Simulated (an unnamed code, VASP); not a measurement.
# Two plane-wave programs on Ti

Contents of INCAR:

```
PREC = Accurate
ENCUT = 520
EDIFF = 1E-6
ISMEAR = 0
SIGMA = 0.15
LREAL = False
LASPH = True
NELM = 60
ALGO = Fast
ISIF = 2
LWAVE = False
LCHARG = True
GGA = CA
LELF = True
LVHAR = True
NBANDS = 12
```

File KPOINTS:

```
Automatic mesh
0
Gamma
  22 22 22
```

The input POSCAR:

```
Ti
1.0
    0.0000000000      2.3344400728      1.5867189175
    2.3344400728      0.0000000000      1.5867189175
    2.3344400728      2.3344400728      0.0000000000
Ti
1
Direct
    0.0000000000      0.0000000000      0.0000000000
```

Input for the unnamed code:

```yaml
crystal:
  lattice:
    - [0.0, 2.3344400728, 1.5867189175]
    - [2.3344400728, 0.0, 1.5867189175]
    - [2.3344400728, 2.3344400728, 0.0]
  atoms:
    - { symbol: Ti, position: [0.0, 0.0, 0.0] }
basis:
  ecutwfc: 520.0
kpoints:
  mp_grid: { grid: [22, 22, 22] }
hamiltonian:
  xc: lda
  pseudopotentials: { kind: paw, paw: { folder: soft_1 } }
scf:
  occupations: { method: gaussian, width: 0.15 }
output:
  forces: true
  stress: true
  eigenvalues: true
```

Alike in both runs: task single point; functional LDA; k mesh 22 × 22 × 22; occupations gaussian, width 0.15 eV; no spin polarisation.

|  | VASP | unnamed code |
| --- | --- | --- |
| version | VASP 6.6.1 | unnamed code |
| potentials or method | VASP PAW LDA potentials, release 64 (Ti_sv) | scalar-relativistic, plane waves, PAW |
| plane-wave cutoff (eV) | 520 | 520 |
| valence electrons in the cell | 12 | 12 |

VASP gave:

| Item | Value |
| --- | --- |
| gap on the k mesh at the Fermi level (eV) | none |
| pressure (GPa) | -9.0 |
| traceless stress, the component that is largest in VASP (GPa) | -0.70 |

**Question.** What did the unnamed code give for the same quantities?

**Answer.** gap on the k mesh at the Fermi level (eV): none; pressure (GPa): -8.9; traceless stress, the component that is largest in VASP (GPa): -0.71.

The unnamed code warns that its potentials were made for another functional, while VASP's fit it. LDA's correlation is that of Perdew and Zunger in VASP and of Perdew and Wang (1992) in the unnamed code. A gap of «none» marks a metal or a gap that the smearing closes.

How long it took:

- unnamed code: 3.7 s of wall time on 1 thread of an AMD EPYC 9R45 (Zen 5), started by `dft run input.yaml --threads 1 --pin off --max-ram 2048MiB --backend cpu --events-out ev --progress --plain --runs-dir out`.

Each run was timed once on a shared host, so it is rough. A run may also have computed things that aren't shown. The unnamed code was a development build.
